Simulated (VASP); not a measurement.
# Be18HC in VASP: a series of runs

Be18HC is run at these levels: PBEsol; tasks: single point.

All numbers are computed with VASP 6.6.1; they aren't measurements. Logs are shortened: lines on timing, memory, paths and dates and some standing lists are left out, and cuts for length are marked.

## Step 1: The cell of the first run

The cell holds a slab with vacuum, 20 atoms: a = 4.580 Å, b = 6.870 Å, c = 16.588 Å, α = 90.00°, β = 90.00°, γ = 60.00°.

## Step 2: Single point, PBEsol

The input, INCAR:

```
SYSTEM = Be18HC
ALGO = Normal
EDIFF = 1E-6
ENCUT = 520
GGA = PS
ISIF = 2
ISMEAR = 0
LASPH = .True.
LCHARG = .False.
LREAL = Auto
LWAVE = .False.
NBANDS = 36
NELM = 60
PREC = Accurate
SIGMA = 0.05
```

The input, KPOINTS:

```
k-points
0
Gamma
  5 4 1
  0 0 0
```

The input, POSCAR:

```
Be18HC
1.0
    4.5800000000      0.0000000000      0.0000000000
    3.4350000000      5.9495950000      0.0000000000
    0.0000000000      0.0000000000     16.5884300000
Be C H
18 1 1
Direct
    0.0000000000      0.0000000000      0.0602829804
    0.5000000000      0.0000000000      0.0602829804
    0.0000000420      0.3333332773      0.0602829804
    0.5000000420      0.3333332773      0.0602829804
    0.0000000840      0.6666665546      0.0602829804
    0.5000000840      0.6666665546      0.0602829804
   -0.1628728160      0.2185081506      0.1694537699
    0.3272755377      0.2285429512      0.1696384167
   -0.1719763114      0.5509672507      0.1669368952
    0.3185082100      0.5546175832      0.1687943344
   -0.1527772569      0.8899393992      0.1701373789
    0.3599618217      0.8811693905      0.1866602204
    0.0264948948      0.0052050602      0.2921046175
    0.5046634820      0.0498003646      0.2856284772
   -0.0010561732      0.3356050286      0.2727821138
    0.5083039494      0.3274567429      0.2781436218
   -0.1390147850      0.7046022460      0.2813234887
    0.4515301278      0.6250227116      0.2898585339
    0.4448934159      0.8521534659      0.3139922826
    1.2932334603      0.5044654300      0.3361565862
```

Potentials or basis: VASP PAW PBE potentials, release 64 (Be, C, H).

On the command line:

```
> cat potpaw_PBE.64/Be/POTCAR potpaw_PBE.64/C/POTCAR potpaw_PBE.64/H/POTCAR > POTCAR
> mpirun -np 1 vasp_std > vasp.out
```

OUTCAR:

```text
SYSTEM = Be18HC
   EDIFF = 1E-6
   ENCUT = 520
   GGA = PS
   ISIF = 2
   ISMEAR = 0
   LASPH = .True.
   LREAL = Auto
   NELM = 60
   PREC = Accurate

 ion  position               nearest neighbor table
   1  0.000  0.000  0.060-  11 2.22   7 2.23   3 2.29   4 2.29   2 2.29   2 2.29   6 2.29   5 2.29

   2  0.500  0.000  0.060-   8 2.27  11 2.28   4 2.29   3 2.29   1 2.29   1 2.29   5 2.29   6 2.29

   3  0.000  0.333  0.060-   9 2.19   8 2.23   7 2.25   5 2.29   1 2.29   2 2.29   6 2.29   4 2.29
                             4 2.29
   4  0.500  0.333  0.060-  10 2.23   8 2.24   7 2.25   6 2.29   2 2.29   1 2.29   5 2.29   3 2.29
                             3 2.29
   5  0.000  0.667  0.060-  10 2.20   9 2.24  11 2.26   3 2.29   4 2.29   6 2.29   6 2.29   2 2.29
                             1 2.29
   6  0.500  0.667  0.060-   9 2.20  10 2.27   4 2.29   3 2.29   5 2.29   5 2.29   1 2.29   2 2.29

   7  0.837  0.219  0.169-  15 2.17  16 2.23   1 2.23  11 2.23   3 2.25   4 2.25   9 2.26   8 2.28
                             8 2.30  10 2.34  12 2.37
   8  0.327  0.229  0.170-  15 2.15  14 2.21  10 2.22  16 2.23   3 2.23   4 2.24   9 2.25   2 2.27
                             7 2.28   7 2.30  12 2.33  11 2.35
   9  0.828  0.551  0.167-  15 2.17   3 2.19   6 2.20  17 2.21  12 2.23   5 2.24   8 2.25  10 2.26
                             7 2.26  10 2.32  11 2.37
  10  0.319  0.555  0.169-   5 2.20   8 2.22  18 2.22   4 2.23  11 2.23   9 2.26  16 2.26   6 2.27
                             9 2.32   7 2.34  12 2.36
  11  0.847  0.890  0.170-   1 2.22  17 2.22   7 2.23  10 2.23   5 2.26  12 2.28   2 2.28  12 2.33
                             8 2.35  14 2.37   9 2.37
  12  0.360  0.881  0.187-  19 2.14  13 2.19   9 2.23  11 2.28  14 2.29   8 2.33  11 2.33  18 2.34
                            10 2.36   7 2.37
  13  0.026  0.005  0.292-  19 1.70  12 2.19  15 2.23  14 2.26  16 2.31  18 2.35  14 2.36
  14  0.505  0.050  0.286-  19 1.58  16 1.92  17 2.10  15 2.17   8 2.21  13 2.26  12 2.29  13 2.36
                            11 2.37
  15  0.999  0.336  0.273-   8 2.15  14 2.17   9 2.17   7 2.17  13 2.23  16 2.28  17 2.29  16 2.31
                            18 2.31
  16  0.508  0.327  0.278-  20 1.48  14 1.92  18 1.94   7 2.23   8 2.23  10 2.26  15 2.28  15 2.31
                            13 2.31
  17  0.861  0.705  0.281-  19 1.74  14 2.10  18 2.20   9 2.21  11 2.22  15 2.29
  18  0.452  0.625  0.290-  20 1.55  19 1.60  16 1.94  17 2.20  10 2.22  15 2.31  12 2.34  13 2.35

  19  0.445  0.852  0.314-  14 1.58  18 1.60  13 1.70  17 1.74  12 2.14
  20  0.293  0.504  0.336-  16 1.48  18 1.55

  LATTYP: Found a simple monoclinic cell.
 ALAT       =     4.5800000000
 B/A-ratio  =     3.6219279476
 C/A-ratio  =     1.3228757576
 COS(beta)  =    -0.1889822219

  Lattice vectors:

 A1 = (   4.5800000000,   0.0000000000,   0.0000000000)
 A2 = (   0.0000000000,   0.0000000000, -16.5884300000)
 A3 = (  -1.1450000000,   5.9495950000,   0.0000000000)

Analysis of symmetry for initial positions (statically):
=====================================================================
 Subroutine PRICEL returns:
 Original cell was already a primitive cell.

 Routine SETGRP: Setting up the symmetry group for a
 simple monoclinic supercell.

 Subroutine GETGRP returns: Found  1 space group operations
 (whereof  1 operations were pure point group operations)
 out of a pool of  4 trial point group operations.

The static configuration has the point symmetry C_1 .

Analysis of symmetry for dynamics (positions and initial velocities):
=====================================================================
 Subroutine PRICEL returns:
 Original cell was already a primitive cell.

 Routine SETGRP: Setting up the symmetry group for a
 simple monoclinic supercell.

 Subroutine GETGRP returns: Found  1 space group operations
 (whereof  1 operations were pure point group operations)
 out of a pool of  4 trial point group operations.

The dynamic configuration has the point symmetry C_1 .

 Subroutine INISYM returns: Found  1 space group operations
 (whereof  1 operations are pure point group operations),
 and found     1 'primitive' translations

----------------------------------------------------------------------------------------

                                     Primitive cell

  volume of cell :     452.0205

  direct lattice vectors                    reciprocal lattice vectors
[... 60 lines left out ...]
 Generating k-lattice:

  Cartesian coordinates                     Fractional coordinates (reciprocal lattice)
     0.043668122 -0.025211800  0.000000000     0.200000000 -0.000000000  0.000000000
     0.000000000  0.042019667  0.000000000     0.000000000  0.250000000  0.000000000
     0.000000000  0.000000000  0.060282980     0.000000000  0.000000000  1.000000000

  Length of vectors
     0.050423603  0.042019667  0.060282980

  Shift w.r.t. Gamma in fractional coordinates (k-lattice)
     0.000000000  0.000000000  0.000000000

 Subroutine IBZKPT returns following result:
 ===========================================

 Found     11 irreducible k-points:

 Following reciprocal coordinates:
            Coordinates               Weight
  0.000000  0.000000  0.000000      1.000000
  0.200000  0.000000  0.000000      2.000000
  0.400000 -0.000000  0.000000      2.000000
  0.000000  0.250000  0.000000      2.000000
  0.200000  0.250000  0.000000      2.000000
  0.400000  0.250000  0.000000      2.000000
 -0.400000  0.250000  0.000000      2.000000
 -0.200000  0.250000  0.000000      2.000000
  0.000000  0.500000  0.000000      1.000000
  0.200000  0.500000  0.000000      2.000000
  0.400000  0.500000  0.000000      2.000000
   k-points           NKPTS =     11   k-points in BZ     NKDIM =     11   number of bands    NBANDS=     36
   number of dos      NEDOS =    301   number of ions     NIONS =     20
   total plane-waves  NPLWV = 244944
   dimension x,y,z NGX =    36 NGY =   54 NGZ =  126
   dimension x,y,z NGXF=    72 NGYF=  108 NGZF=  252
   ions per type =              18   1   1
   NGX,Y,Z   is equivalent  to a cutoff of  13.07, 13.07, 12.63 a.u.
   NGXF,Y,Z  is equivalent  to a cutoff of  26.13, 26.13, 25.25 a.u.
 SYSTEM =  Be18HC
   PREC   = accura    normal or accurate (medium, high low for compatibility)
   ISTART =      0    job   : 0-new  1-cont  2-samecut
   ICHARG =      2    charge: 1-file 2-atom 10-const
   ISPIN  =      1    spin polarized calculation?
   LNONCOLLINEAR =      F non collinear calculations
   LSORBIT =      F    spin-orbit coupling
   LASPH  =      T    aspherical Exc in radial PAW
   ENCUT  =  520.0 eV  38.22 Ry    6.18 a.u.   8.52 12.77 30.84*2*pi/ulx,y,z
   NELM   =     60;   NELMIN=  2; NELMDL= -5     # of ELM steps
   EDIFF  = 0.1E-05   stopping-criterion for ELM
   LREAL  =      T    real-space projection
   EDIFFG = 0.1E-04   stopping-criterion for IOM
   NSW    =      0    number of steps for IOM
   IBRION =     -1    ionic relax: 0-MD 1-quasi-New 2-CG
   NFREE  =      0    steps in history (QN), initial steepest desc. (CG)
   ISIF   =      2    stress and relaxation
   ISYM   =      2    0-nonsym 1-usesym 2-fastsym
   POTIM  = 0.5000    time-step for ionic-motion
   TEBEG  =    0.0;   TEEND  =   0.0 temperature during run
   PSTRESS=    0.0 pullay stress
   NELECT =      41.0000    total number of electrons
   NUPDOWN=      -1.0000    fix difference up-down
   EMIN   =  10.00;   EMAX   =-10.00  energy-range for DOS
   EFERMI =   0.00;   METHOD = LEGACY
   ISMEAR =     0;   SIGMA  =   0.05  broadening in eV -4-tet -1-fermi 0-gaus
   EFERMI_NEDOS =   21; number of points for ismear=-14 and -15
   IALGO  =     38    algorithm
   IMIX   =      4    mixing-type and parameters
     AMIX     =   0.40;   BMIX     =  1.00
     AMIX_MAG =   1.60;   BMIX_MAG =  1.00
  volume/ion in A,a.u.               =      22.60       152.52
  Fermi-wavevector in a.u.,A,eV,Ry     =   0.735558  1.390002  7.361365  0.541045
  Thomas-Fermi vector in A             =   1.828783
   LORBIT       =      0    0 simple, 1 ext, 2 COOP (PROOUT), +10 PAW based schemes
   GGA     = PS    functional components
   LHFCALC =     F    Hartree Fock is set to
   AEXX    =    0.0000 exact exchange contribution
   IVDW    =     0    specifies the selected vdW correction
   LEPSILON=     F    determine dielectric tensor
   LRPA    =     F    only Hartree local field effects (RPA)
 non-spin polarized calculation
 Gauss-broadening in eV      SIGMA  =   0.05
  energy-cutoff  :      520.00
  volume of cell :      452.02
 maximum number of plane-waves:     12198
 NGX is ok and might be reduce to    36

 number of electron      40.9999999 magnetization

 Free energy of the ion-electron system (eV)
  ---------------------------------------------------
  ext. energy  EPLUGINS =         0.00000000
  ---------------------------------------------------
  free energy    TOTEN  =       -76.99896040 eV

  energy without entropy =      -76.99406675  energy(sigma->0) =      -76.99651357

 E-fermi :  -1.0797     XC(G=0):  -4.7456

 val. band max:       -1.1169829631   @ k =  -0.4000   0.2500   0.0000
 cond. band min:      -1.0409234500   @ k =   0.4000  -0.0000   0.0000
 fundamental gap:      0.0760595131
 Fermi energy:        -1.0796718677

 k-point     1 :       0.0000    0.0000    0.0000
  band No.  band energies     occupation
      1     -13.0843      2.00000
      2     -10.4839      2.00000
      3      -8.8874      2.00000
      4      -8.0397      2.00000
      5      -7.2949      2.00000
      6      -6.9336      2.00000
[... 374 lines left out ...]
     31       3.4365      0.00000
     32       3.6807      0.00000
 [bands above 32 left out]

------------------------ aborting loop because EDIFF is reached ----------------------------------------

  FORCE on cell =-STRESS in cart. coord.  units (eV):
  Direction    XX          YY          ZZ          XY          YZ          ZX
  --------------------------------------------------------------------------------------
  -------------------------------------------------------------------------------------
  Total      -11.2417562     -1.7192687      0.2513191      7.2177752     -0.0043959     -0.0155157
  in kB      -39.8461695     -6.0939118      0.8907954     25.5832530     -0.0155812     -0.0549952
  external PRESSURE =     -15.0164286 kB  Pullay stress =       0.0000000 kB

 VOLUME and BASIS-vectors are now :
 -----------------------------------------------------------------------------
  energy-cutoff  :      520.00
  volume of cell :      452.02
      direct lattice vectors                 reciprocal lattice vectors
     4.580000000  0.000000000  0.000000000     0.218340611 -0.126059001  0.000000000
     3.435000000  5.949595000  0.000000000     0.000000000  0.168078668  0.000000000
     0.000000000  0.000000000 16.588430000     0.000000000  0.000000000  0.060282980

 POSITION                                       TOTAL-FORCE (eV/Angst)
 -----------------------------------------------------------------------------------
      0.00000      0.00000      1.00000         0.255309     -0.220758      0.021603
      2.29000      0.00000      1.00000        -0.154733     -0.097925      0.349857
      1.14500      1.98320      1.00000         0.110951      0.075488     -0.106134
      3.43500      1.98320      1.00000        -0.097879      0.155161     -0.045331
      2.29000      3.96640      1.00000         0.081506     -0.107299     -0.259852
      4.58000      3.96640      1.00000        -0.198568      0.196261     -0.030262
[... 12 lines left out ...]
      4.96476      5.06997      5.20864        -0.012787      0.008825      0.068370
      3.07585      3.00137      5.57631        -0.000196     -0.008096     -0.000274
 -----------------------------------------------------------------------------------
    total drift:                                0.005664      0.003403      0.007011

  FREE ENERGIE OF THE ION-ELECTRON SYSTEM (eV)
  ---------------------------------------------------
  free  energy   TOTEN  =       -76.9989603963 eV

  energy  without entropy=      -76.9940667469  energy(sigma->0) =      -76.99651357
```

Run time: 4.4 min. Hardware: 1 thread of Intel Xeon 6975P-C (Granite Rapids), shared host; peak memory 0.56 GiB.

Results:

```yaml
Free_energy: -76.9990 eV
Largest_force: 0.395 eV/Å
Band_gap_on_the_k_mesh: zero (an odd number of electrons rules out a gap without spin polarisation)
```

Forces in eV/Å, atoms in the order of the input:
```
Be   0.255 -0.221  0.022
Be  -0.155 -0.098  0.350
Be   0.111  0.075 -0.106
Be  -0.098  0.155 -0.045
Be   0.082 -0.107 -0.260
Be  -0.199  0.196 -0.030
Be  -0.002  0.001  0.005
Be   0.003 -0.010 -0.002
Be  -0.003  0.001  0.000
Be   0.001  0.003  0.009
Be   0.001  0.002  0.004
Be   0.002 -0.001 -0.014
Be  -0.031  0.018 -0.001
Be   0.027  0.028 -0.014
Be  -0.003  0.003  0.016
Be   0.004  0.007  0.013
Be   0.035 -0.023 -0.006
Be  -0.019 -0.031 -0.008
C   -0.013  0.009  0.068
H    0.000 -0.008  0.000
```

Levels at points of the mesh, in eV from the Fermi level:
```
           k point  band 17  band 18  band 19  band 20  band 21  band 22  band 23  band 24  band 25  band 26
(0.00, 0.00, 0.00)    -1.81    -1.65    -0.70    -0.43    -0.16     0.54     1.53     2.04     2.50     2.65
(0.00, 0.50, 0.00)    -1.81    -1.76    -1.59    -1.12    -0.39     0.66     1.31     1.73     2.19     3.03
```

Caveat: there is no dipole correction, which matters where the two faces differ; the PAW data sets were made with another functional, which shifts forces and pressure a little.

(Part 1 of 2 ends here.)

The gap in the log of VASP goes by the Fermi energy; the results here count the filled bands.